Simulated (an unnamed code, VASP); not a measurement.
**In: VASP beside the unnamed code**

File POSCAR:

```
In
1.0
    1.8734235988     -5.9428845279      0.0000000000
    1.8734235988      5.9428845279      0.0000000000
    0.0000000000      0.0000000000      4.9580636632
In
4
Direct
    0.0980000000      0.9020000000      0.9100000000
    0.5980000000      0.4020000000      0.5900000000
    0.9020000000      0.0980000000      0.0900000000
    0.4020000000      0.5980000000      0.4100000000
```

File INCAR.step1:

```
SYSTEM = In
  PREC = Accurate
  ENCUT = 520
  ISMEAR = 0
  SIGMA = 0.1
  LREAL = .FALSE.
  LASPH = .TRUE.
  NELM = 80
  NBANDS = 34
  GGA = PE
  ALGO = Normal
  EDIFF = 1E-4
  LWAVE = .TRUE.
  LCHARG = .FALSE.
```

Contents of INCAR.step2:

```
SYSTEM = In
  PREC = Accurate
  ENCUT = 520
  EDIFF = 1E-6
  ISMEAR = 0
  SIGMA = 0.1
  LREAL = .FALSE.
  LASPH = .TRUE.
  NELM = 80
  ALGO = Normal
  ISIF = 2
  LWAVE = .FALSE.
  LCHARG = .TRUE.
  METAGGA = R2SCAN
  LMIXTAU = .TRUE.
  LELF = .TRUE.
  LVHAR = .TRUE.
  NBANDS = 34
  ISTART = 1
```

The input KPOINTS:

```
regular mesh
0
G
  6 6 4
  0 0 0
```

Input for the unnamed code:

```yaml
crystal:
  lattice:
    - [1.8734235988, -5.9428845279, 0.0]
    - [1.8734235988, 5.9428845279, 0.0]
    - [0.0, 0.0, 4.9580636632]
  atoms:
    - { symbol: In, position: [0.098, 0.902, 0.91] }
    - { symbol: In, position: [0.598, 0.402, 0.59] }
    - { symbol: In, position: [0.902, 0.098, 0.09] }
    - { symbol: In, position: [0.402, 0.598, 0.41] }
basis:
  ecutwfc: 500
kpoints:
  mp_grid: { grid: [6, 6, 4] }
hamiltonian:
  xc: r2scan
scf:
  occupations: { method: gaussian, width: 0.1 }
  lower_state_search: "off"
output:
  forces: true
  stress: true
  eigenvalues: true
```

Alike in both runs: task single point; functional r2SCAN; k mesh 6 × 6 × 4; occupations gaussian, width 0.1 eV; no spin polarisation.

```csv
,VASP,unnamed code
version,VASP 6.6.1,unnamed code
potentials or method,"VASP PAW PBE potentials, release 64 (In_d)","scalar-relativistic, plane waves, PAW"
plane-wave cutoff (eV),520,500
valence electrons in the cell,52,52
```

VASP gave:

```
gap on the k mesh at the Fermi level (eV)                     : none
pressure (GPa)                                                : 22.3
traceless stress, the component that is largest in VASP (GPa) : 6.65
rms of the force components (eV/Å)                            : 2.639
```

**Question.** What did the unnamed code give for the same quantities?

**Answer.** gap on the k mesh at the Fermi level (eV): none; pressure (GPa): 22.0; traceless stress, the component that is largest in VASP (GPa): 6.49; rms of the force components (eV/Å): 2.604.

VASP's potentials were made for PBE, not for r2SCAN. Atom by atom the forces differ by 0.036 eV/Å (rms over components). A gap of «none» marks a metal or a gap that the smearing closes.
